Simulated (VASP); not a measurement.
# Al16CoO24 (a cell with a defect) in VASP: single point with PBE

Aim: the single point of Al16CoO24 (a cell with a defect) with PBE.

Program: VASP 6.6.1. These are calculated values, not measurements. Logs are shortened: lines on timing, memory, paths and dates and some standing lists are left out, and cuts for length are marked.

## 1. The cell of the first run

The cell holds a defect, 41 atoms: a = 5.181 Å, b = 10.361 Å, c = 10.361 Å, α = 55.29°, β = 55.29°, γ = 55.29°.

## 2. Single point, PBE

INCAR

```
  PREC = Accurate
  ENCUT = 520
  EDIFF = 1E-6
  ISMEAR = -1
  SIGMA = 0.01
  LREAL = Auto
  LASPH = T
  NELM = 120
  ALGO = Normal
  ISIF = 2
  LWAVE = F
  LCHARG = F
  GGA = PE
  NBANDS = 126
  GGA_COMPAT = F
```

KPOINTS

```
Automatic mesh
0
Gamma
  1 1 1
  0.25 0.25 0.25
```

POSCAR

```
Al16CoO24
1.0
    2.4039417622      1.3879164235      4.3742070937
   -4.8078835245      2.7758328471      8.7484141875
    0.0000000000     -5.5516656942      8.7484141875
Al O Co
16 24 1
Direct
    0.6437936175      0.3201603092      0.3334917998
    0.8486369310      0.4287872887      0.4326084360
    0.1536109207      0.0764274760      0.0717452482
    0.3686216925      0.1692868394      0.1872966767
    0.6508113703      0.3169296950      0.8158691372
    0.8395004889      0.4255315550      0.9095333908
    0.1464450000      0.0728705177      0.5779760204
    0.3519004921      0.1740937191      0.6794814790
    0.6469589251      0.8260197505      0.3252030155
    0.8519773521      0.9266150145      0.4278503356
    0.1434156785      0.5861383598      0.0824648001
    0.3536767709      0.6798508833      0.1804750855
    0.6460438551      0.8250286092      0.8238789246
    0.8482254439      0.9266920335      0.9269911941
    0.1418934142      0.5770494733      0.5709985236
    0.3475341050      0.6790618694      0.6723985713
    0.4436432974      0.0252696449      0.3812122476
    0.9401188269      0.1243977148      0.2817390486
    0.0531202532      0.3719589934      0.2496116712
    0.7585752227      0.2191691223      0.0249717139
    0.2479567163      0.2757721007      0.4782531228
    0.5476951029      0.4728689102      0.1322914671
    0.4466022885      0.0215075985      0.8754582568
    0.9518092291      0.1192512290      0.7788572163
    0.0368267002      0.3810361680      0.7101368682
    0.7431496856      0.2204384214      0.5366216425
    0.2733341433      0.2714178899      0.9213708489
    0.5455407543      0.4771836200      0.6234606083
    0.4409774555      0.5294739093      0.3769280506
    0.9396196186      0.6296941269      0.2822857820
    0.0539915157      0.8787067786      0.2226822017
    0.7422321360      0.7292702653      0.0322034682
    0.2503841054      0.7804661216      0.4697864598
    0.5537825565      0.9771917772      0.1250851150
    0.4408750125      0.5331909254      0.8709805775
    0.9330095636      0.6311693005      0.7710323640
    0.0573454631      0.8733170336      0.7231745791
    0.7465400719      0.7244326699      0.5266652220
    0.2475974808      0.7796002952      0.9749278109
    0.5568019194      0.9711611365      0.6257978996
    1.0877662031      0.4139844270      0.0383856457
```

Potentials or basis: VASP PAW PBE potentials, release 64 (Al, O, Co).

On the command line:

```
$ cat potpaw_PBE.64/Al/POTCAR potpaw_PBE.64/O/POTCAR potpaw_PBE.64/Co/POTCAR > POTCAR
$ mpirun -np 1 vasp_std > vasp.out
```

OUTCAR:

```text
PREC = Accurate
   ENCUT = 520
   EDIFF = 1E-6
   ISMEAR = -1
   LREAL = Auto
   LASPH = T
   NELM = 120
   ISIF = 2
   GGA = PE

 ion  position               nearest neighbor table
   1  0.644  0.320  0.333-  21 1.86  18 1.87  22 1.90  26 1.98  29 2.00  19 2.05  41 2.60   2 2.71
                             8 2.77  12 2.88   4 2.89  10 3.22   2 3.24
   2  0.849  0.429  0.433-  28 1.82  19 1.83  21 1.88  30 1.89  29 2.02  26 2.04   1 2.71  11 2.82
                            15 2.82   7 2.84   5 3.10   9 3.24   1 3.24
   3  0.154  0.076  0.072-  20 1.86  31 1.88  23 1.89  27 1.91  34 1.97  18 2.02   4 2.77  14 2.78
                             6 2.84  10 2.85  41 3.14   4 3.20   8 3.22  12 3.23
   4  0.369  0.169  0.187-  17 1.80  20 1.87  34 1.97  19 1.98  18 2.07  41 2.20  27 2.57   9 2.74
                             3 2.77   1 2.89   5 2.95   7 3.18   3 3.20
   5  0.651  0.317  0.816-  27 1.81  24 1.83  28 1.86  25 1.96  20 2.07  35 2.12  41 2.55   6 2.60
                             8 2.79  16 2.89   4 2.95   2 3.10  14 3.17   6 3.33
   6  0.840  0.426  0.910-  35 1.86  27 1.90  25 1.92  20 1.93  36 1.93  22 2.08  41 2.25   5 2.60
                            15 2.74   3 2.84  11 2.86  13 3.32   5 3.33
   7  0.146  0.073  0.578-  17 1.86  37 1.87  26 1.88  24 1.94  40 1.98  21 1.98   8 2.67  14 2.80
                            10 2.82   2 2.84   4 3.18  16 3.24   8 3.25
   8  0.352  0.174  0.679-  26 1.85  23 1.86  25 1.89  21 1.97  24 1.98  40 1.99   7 2.67   1 2.77
                             5 2.79  13 2.79   3 3.22   7 3.25  15 3.28
   9  0.647  0.826  0.325-  30 1.84  33 1.87  34 1.89  38 1.96  17 1.97  31 1.99  10 2.67   4 2.74
                            16 2.79  12 2.82   2 3.24  10 3.25  14 3.26
  10  0.852  0.927  0.428-  18 1.86  33 1.86  40 1.86  17 1.97  31 1.98  38 1.99   9 2.67  15 2.79
                             7 2.82   3 2.85   1 3.22  13 3.23   9 3.25
  11  0.143  0.586  0.082-  39 1.89  32 1.91  30 1.91  22 1.94  19 2.01  35 2.01  41 2.27  12 2.60
                            14 2.75   2 2.82   6 2.86  12 3.25
  12  0.354  0.680  0.180-  29 1.85  32 1.85  31 1.86  22 2.01  30 2.01  39 2.02  11 2.60   9 2.82
                            13 2.85   1 2.88  15 3.17   3 3.23  11 3.25
  13  0.646  0.825  0.824-  40 1.86  36 1.86  39 1.88  23 1.93  37 1.99  32 2.03  14 2.68   8 2.79
                            16 2.81  12 2.85  10 3.23  14 3.26   6 3.32
  14  0.848  0.927  0.927-  24 1.85  34 1.89  39 1.89  32 1.93  23 1.98  37 2.00  13 2.68  11 2.75
                             3 2.78   7 2.80   5 3.17  13 3.26   9 3.26
  15  0.142  0.577  0.571-  29 1.84  38 1.86  25 1.88  36 1.96  28 1.98  33 2.00  16 2.68   6 2.74
                            10 2.79   2 2.82  12 3.17  16 3.25   8 3.28
  16  0.348  0.679  0.672-  37 1.86  35 1.87  38 1.88  33 1.96  28 1.96  36 2.01  15 2.68   9 2.79
                            13 2.81   5 2.89  41 3.21   7 3.24  15 3.25
  17  0.444  0.025  0.381-   4 1.80   7 1.86  10 1.97   9 1.97
  18  0.940  0.124  0.282-  10 1.86   1 1.87   3 2.02   4 2.07
  19  0.053  0.372  0.250-   2 1.83  41 1.89   4 1.98  11 2.01   1 2.05
  20  0.759  0.219  0.025-   3 1.86   4 1.87   6 1.93   5 2.07
  21  0.248  0.276  0.478-   1 1.86   2 1.88   8 1.97   7 1.98
  22  0.548  0.473  0.132-   1 1.90  11 1.94  12 2.01   6 2.08  41 2.19
  23  0.447  0.022  0.875-   8 1.86   3 1.89  13 1.93  14 1.98
[... 5 lines left out ...]
  29  0.441  0.529  0.377-  15 1.84  12 1.85   1 2.00   2 2.02
  30  0.940  0.630  0.282-   9 1.84   2 1.89  11 1.91  12 2.01
  31  0.054  0.879  0.223-  12 1.86   3 1.88  10 1.98   9 1.99
  32  0.742  0.729  0.032-  12 1.85  11 1.91  14 1.93  13 2.03
  33  0.250  0.780  0.470-  10 1.86   9 1.87  16 1.96  15 2.00
  34  0.554  0.977  0.125-  14 1.89   9 1.89   4 1.97   3 1.97
  35  0.441  0.533  0.871-   6 1.86  16 1.87  11 2.01  41 2.10   5 2.12
  36  0.933  0.631  0.771-  13 1.86   6 1.93  15 1.96  16 2.01
  37  0.057  0.873  0.723-  16 1.86   7 1.87  13 1.99  14 2.00
  38  0.747  0.724  0.527-  15 1.86  16 1.88   9 1.96  10 1.99
  39  0.248  0.780  0.975-  13 1.88  11 1.89  14 1.89  12 2.02
  40  0.557  0.971  0.626-  10 1.86  13 1.86   7 1.98   8 1.99
  41  0.088  0.414  0.038-  19 1.89  27 1.92  35 2.10  22 2.19   4 2.20   6 2.25  11 2.27   5 2.55
                             1 2.60   3 3.14  16 3.21

  LATTYP: Found a base centered monoclinic cell.
 ALAT       =    14.1357249094
 B/A-ratio  =     0.6802457681
 C/A-ratio  =     0.3664920514
 COS(beta)  =    -0.1016821369

  Lattice vectors:

 A1 = (   7.2118252867,  -1.3879164236,  -4.3742070938)
 A2 = (   2.4039417622,   6.9395821177,  -4.3742070938)
 A3 = (   2.4039417622,   1.3879164235,   4.3742070937)

Analysis of symmetry for initial positions (statically):
=====================================================================
 Subroutine PRICEL returns:
 Original cell was already a primitive cell.

 Routine SETGRP: Setting up the symmetry group for a
 base centered monoclinic supercell.

 Subroutine GETGRP returns: Found  1 space group operations
 (whereof  1 operations were pure point group operations)
 out of a pool of  4 trial point group operations.

The static configuration has the point symmetry C_1 .
[... 121 lines left out ...]

 KPOINTS: Automatic mesh

Automatic generation of k-mesh.
 Grid dimensions read from file:
 generate k-points for:    1    1    1

 Generating k-lattice:

  Cartesian coordinates                     Fractional coordinates (reciprocal lattice)
     0.207991728  0.120084080  0.076204287     1.000000000  0.000000000  0.000000000
    -0.103995864  0.060042040  0.038102144     0.000000000  1.000000000 -0.000000000
    -0.000000000 -0.120084080  0.038102144    -0.000000000 -0.000000000  1.000000000

  Length of vectors
     0.251967931  0.125983966  0.125983966

  Shift w.r.t. Gamma in fractional coordinates (k-lattice)
     0.250000000  0.250000000  0.250000000

 Subroutine IBZKPT returns following result:
 ===========================================

 Found      1 irreducible k-points:

 Following reciprocal coordinates:
            Coordinates               Weight
  0.250000  0.250000  0.250000      2.000000
   k-points           NKPTS =      1   k-points in BZ     NKDIM =      1   number of bands    NBANDS=    126
   number of dos      NEDOS =    301   number of ions     NIONS =     41
   total plane-waves  NPLWV = 256000
   dimension x,y,z NGX =    40 NGY =   80 NGZ =   80
   dimension x,y,z NGXF=    80 NGYF=  160 NGZF=  160
   ions per type =              16  24   1
   NGX,Y,Z   is equivalent  to a cutoff of  12.84, 12.84, 12.84 a.u.
   NGXF,Y,Z  is equivalent  to a cutoff of  25.67, 25.67, 25.67 a.u.
 SYSTEM =  unknown system
   PREC   = accura    normal or accurate (medium, high low for compatibility)
   ISTART =      0    job   : 0-new  1-cont  2-samecut
   ICHARG =      2    charge: 1-file 2-atom 10-const
   ISPIN  =      1    spin polarized calculation?
   LNONCOLLINEAR =      F non collinear calculations
   LSORBIT =      F    spin-orbit coupling
   LASPH  =      T    aspherical Exc in radial PAW
   ENCUT  =  520.0 eV  38.22 Ry    6.18 a.u.   9.63 19.27 19.27*2*pi/ulx,y,z
   NELM   =    120;   NELMIN=  2; NELMDL= -5     # of ELM steps
   EDIFF  = 0.1E-05   stopping-criterion for ELM
   LREAL  =      T    real-space projection
   EDIFFG = 0.1E-04   stopping-criterion for IOM
   NSW    =      0    number of steps for IOM
   IBRION =     -1    ionic relax: 0-MD 1-quasi-New 2-CG
   NFREE  =      0    steps in history (QN), initial steepest desc. (CG)
   ISIF   =      2    stress and relaxation
   ISYM   =      2    0-nonsym 1-usesym 2-fastsym
   POTIM  = 0.5000    time-step for ionic-motion
   TEBEG  =    0.0;   TEEND  =   0.0 temperature during run
   PSTRESS=    0.0 pullay stress
   NELECT =     201.0000    total number of electrons
   NUPDOWN=      -1.0000    fix difference up-down
   EMIN   =  10.00;   EMAX   =-10.00  energy-range for DOS
   EFERMI =   0.00;   METHOD = LEGACY
   ISMEAR =    -1;   SIGMA  =   0.01  broadening in eV -4-tet -1-fermi 0-gaus
   EFERMI_NEDOS =   21; number of points for ismear=-14 and -15
   IALGO  =     38    algorithm
   IMIX   =      4    mixing-type and parameters
     AMIX     =   0.40;   BMIX     =  1.00
     AMIX_MAG =   1.60;   BMIX_MAG =  1.00
  volume/ion in A,a.u.               =       8.54        57.65
  Fermi-wavevector in a.u.,A,eV,Ry     =   1.360424  2.570828 25.181024  1.850753
  Thomas-Fermi vector in A             =   2.487087
   LORBIT       =      0    0 simple, 1 ext, 2 COOP (PROOUT), +10 PAW based schemes
   GGA     = PE    functional components
[... 5 lines left out ...]
 non-spin polarized calculation
  energy-cutoff  :      520.00
  volume of cell :      350.27
 maximum number of plane-waves:      9444
 NGX is ok and might be reduce to    40

 number of electron     201.0000000 magnetization

 Free energy of the ion-electron system (eV)
  ---------------------------------------------------
  ext. energy  EPLUGINS =         0.00000000
  ---------------------------------------------------
  free energy    TOTEN  =      -297.66312355 eV

  energy without entropy =     -297.64926060  energy(sigma->0) =     -297.65619207

 E-fermi :  10.5593     XC(G=0): -11.7600

 val. band max:       10.5592875902   @ k =   0.2500   0.2500   0.2500
 cond. band min:      12.5326200972   @ k =   0.2500   0.2500   0.2500
 fundamental gap:      1.9733325070
 Fermi energy:        10.5592875907

 k-point     1 :       0.2500    0.2500    0.2500
  band No.  band energies     occupation
      1     -12.7687      2.00000
      2     -11.8439      2.00000
      3     -11.7892      2.00000
      4     -11.7440      2.00000
      5     -11.7136      2.00000
      6     -11.5500      2.00000
[... 104 lines left out ...]
    111      15.8181      0.00000
    112      15.9860      0.00000
 [bands above 112 left out]

------------------------ aborting loop because EDIFF is reached ----------------------------------------

  FORCE on cell =-STRESS in cart. coord.  units (eV):
  Direction    XX          YY          ZZ          XY          YZ          ZX
  --------------------------------------------------------------------------------------
  -------------------------------------------------------------------------------------
  Total       17.7767784     18.7788323     21.0385394     -0.2733491     -4.3851057     -0.4022645
  in kB       81.3140891     85.8976587     96.2339537     -1.2503466    -20.0582392     -1.8400283
  external PRESSURE =      87.8152339 kB  Pullay stress =       0.0000000 kB

 VOLUME and BASIS-vectors are now :
 -----------------------------------------------------------------------------
  energy-cutoff  :      520.00
  volume of cell :      350.27
      direct lattice vectors                 reciprocal lattice vectors
     2.403941762  1.387916424  4.374207094     0.207991728  0.120084080  0.076204287
    -4.807883525  2.775832847  8.748414187    -0.103995864  0.060042040  0.038102144
     0.000000000 -5.551665694  8.748414187    -0.000000000 -0.120084080  0.038102144

 POSITION                                       TOTAL-FORCE (eV/Angst)
 -----------------------------------------------------------------------------------
      0.00835     -0.06919      8.53451         0.003474     -0.015620     -0.010660
     -0.02149     -0.03362     11.24796         0.007683      0.003085      0.013184
      0.00182      0.02704      1.96820         0.004452      0.001085     -0.010619
      0.07223     -0.05828      4.73197         0.014732     -0.000850      0.003911
      0.04075     -2.74642     12.75698         0.010025      0.005720     -0.009286
     -0.02780     -2.70306     15.35185        -0.015510     -0.001719     -0.020998
[... 33 lines left out ...]
     -3.33071     -0.00565     16.40643         0.006348     -0.004014      0.002024
     -1.77940      1.05786      4.34143        -0.034590      0.010640      0.006172
 -----------------------------------------------------------------------------------
    total drift:                                0.004671      0.019151      0.003511

  FREE ENERGIE OF THE ION-ELECTRON SYSTEM (eV)
  ---------------------------------------------------
  free  energy   TOTEN  =      -297.6631235465 eV

  energy  without entropy=     -297.6492605983  energy(sigma->0) =     -297.65619207
```

Wall time 2.8 min (1 thread of Intel Xeon 8481C, shared host); peak memory 0.55 GiB.

Results:

```
Free energy            : -297.6631 eV
Pressure               : 8.8 GPa
Largest force          : 0.037 eV/Å
Band gap on the k mesh : zero (an odd number of electrons rules out a gap without spin polarisation)
```

Forces in eV/Å, atoms in the order of the input:
```
Al   0.003 -0.016 -0.011
Al   0.008  0.003  0.013
Al   0.004  0.001 -0.011
Al   0.015 -0.001  0.004
Al   0.010  0.006 -0.009
Al  -0.016 -0.002 -0.021
Al   0.002  0.001 -0.010
Al  -0.005 -0.008  0.009
Al  -0.003  0.003 -0.007
Al  -0.002 -0.001  0.007
Al  -0.005  0.007  0.020
Al  -0.007  0.002  0.008
Al  -0.003 -0.004 -0.005
Al  -0.004  0.002  0.012
Al   0.009  0.000 -0.012
Al   0.005 -0.002  0.011
O   -0.002 -0.009  0.006
O    0.002 -0.005 -0.003
O    0.000 -0.008  0.000
O    0.001 -0.001  0.000
O   -0.001  0.004  0.000
O   -0.007 -0.004  0.002
O    0.002 -0.003 -0.001
O    0.003 -0.003  0.004
O    0.000  0.013 -0.003
O    0.006 -0.005  0.004
O    0.025  0.007 -0.008
O   -0.006 -0.008  0.000
O   -0.003  0.004 -0.004
O   -0.008  0.002 -0.005
O    0.005  0.001  0.002
O   -0.004  0.001 -0.009
O   -0.001 -0.001 -0.004
O    0.003 -0.004 -0.002
O   -0.004  0.010  0.009
O    0.000  0.009  0.004
O    0.002 -0.002 -0.002
O    0.002  0.000  0.004
O    0.000  0.006  0.002
O    0.006 -0.004  0.002
Co  -0.035  0.011  0.006
```

Caveat: the k points lie up to 1.22 Å⁻¹ apart, too coarse for converged energies and pressures of a metal; an odd number of electrons without spin polarisation forces a metal; a magnetic or distorted state may lie lower; the run has no spin polarisation; semilocal functionals often make such compounds metallic where correlation or magnetic order opens a gap, which also shifts bond lengths.

The gap in the log of VASP goes by the Fermi energy; the results here count the filled bands.